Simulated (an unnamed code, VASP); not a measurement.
# SbTe2O: VASP beside the unnamed code

File INCAR:

```
SYSTEM = SbTe2O
PREC     = Accurate       ! precision mode
ENCUT    = 520            ! plane-wave cutoff, eV
EDIFF    = 1E-6           ! SCF threshold, eV
ISMEAR   = 0              ! smearing method
SIGMA    = 0.1            ! smearing width, eV
LREAL    = .FALSE.        ! projectors in reciprocal space
LASPH    = .TRUE.         ! aspherical terms in the spheres
NELM     = 60             ! most SCF steps
ALGO     = Normal         ! electronic algorithm
ISIF     = 2              ! what is computed and relaxed
LWAVE    = .FALSE.        ! write WAVECAR
LCHARG   = .TRUE.         ! write CHGCAR
GGA      = PE             ! functional
LELF     = .TRUE.         ! ELF
LVHAR    = .TRUE.       
NBANDS   = 20             ! bands
```

KPOINTS

```
Automatic mesh
0
G
  6 6 4
  0 0 0
```

File POSCAR:

```
SbTe2O
1.0
    4.5693620300      0.0000000000      0.0000000000
   -2.2846810200      3.9571836000      0.0000000000
    0.0000000000      0.0000000000      5.7860244100
Sb Te O
1 2 1
Direct
    0.6666666700      0.3333333300      0.5000000000
    0.0000000000      0.0000000000      0.2501881100
    0.0000000000      0.0000000000      0.7498118900
    0.3333333300      0.6666666700      0.0000000000
```

Input for the unnamed code:

```yaml
crystal:
  lattice:
    - [4.56936203, 0.0, 0.0]
    - [-2.28468102, 3.9571836, 0.0]
    - [0.0, 0.0, 5.78602441]
  atoms:
    - { symbol: Sb, position: [0.66666667, 0.33333333, 0.5] }
    - { symbol: Te, position: [0.0, 0.0, 0.25018811] }
    - { symbol: Te, position: [0.0, 0.0, 0.74981189] }
    - { symbol: O, position: [0.33333333, 0.66666667, 0.0] }
basis:
  ecutwfc: 420
kpoints:
  mp_grid: { grid: [6, 6, 4] }
hamiltonian:
  xc: pbe
scf:
  occupations: { method: gaussian, width: 0.1 }
  lower_state_search: "off"
output:
  forces: true
  stress: true
  eigenvalues: true
```

Change from the starting cell: species swapped into the BiPt2Pb type (P-6m2, No. 187).

Alike in both runs: task single point; functional PBE; k mesh 6 × 6 × 4; occupations gaussian, width 0.1 eV; no spin polarisation.

|  | VASP | unnamed code |
| --- | --- | --- |
| version | VASP 6.6.1 | unnamed code |
| potentials or method | VASP PAW PBE potentials, release 64 (Sb, Te, O) | scalar-relativistic, plane waves, PAW |
| plane-wave cutoff (eV) | 520 | 420 |
| valence electrons in the cell | 23 | 53 |

```csv
,VASP,unnamed code,unnamed code less VASP
gap on the k mesh at the Fermi level (eV),none,none,-
pressure (GPa),2.7,2.8,+0.10
"traceless stress, the component that is largest in VASP (GPa)",6.79,6.80,+0.012
rms of the force components (eV/Å),0.709,0.704,-0.0048
```

Atom by atom the forces differ by 0.005 eV/Å (rms over components). A gap of «none» marks a metal or a gap that the smearing closes. VASP's potentials hold 23 valence electrons a cell and the unnamed code's 53, so a difference there can come from the potentials and not from the codes.

Neither program's run includes spin-orbit coupling.

Run times:

|  | VASP | unnamed code |
| --- | --- | --- |
| wall time | not given | 2.7 s |
| run on | 1 core | 1 thread |
| processor | Intel Xeon Platinum 8488C (Sapphire Rapids) | AMD EPYC 9R45 (Zen 5) |
| launch command | `mpirun -np 1 vasp_std > vasp.out` | `dft run input.yaml --threads 1 --pin off --max-ram 2560MiB --backend cpu --events-out ev --progress --plain --runs-dir out` |

Each run was timed once on a shared host, so it is rough. A run may also have computed things that aren't shown. The unnamed code was a development build.
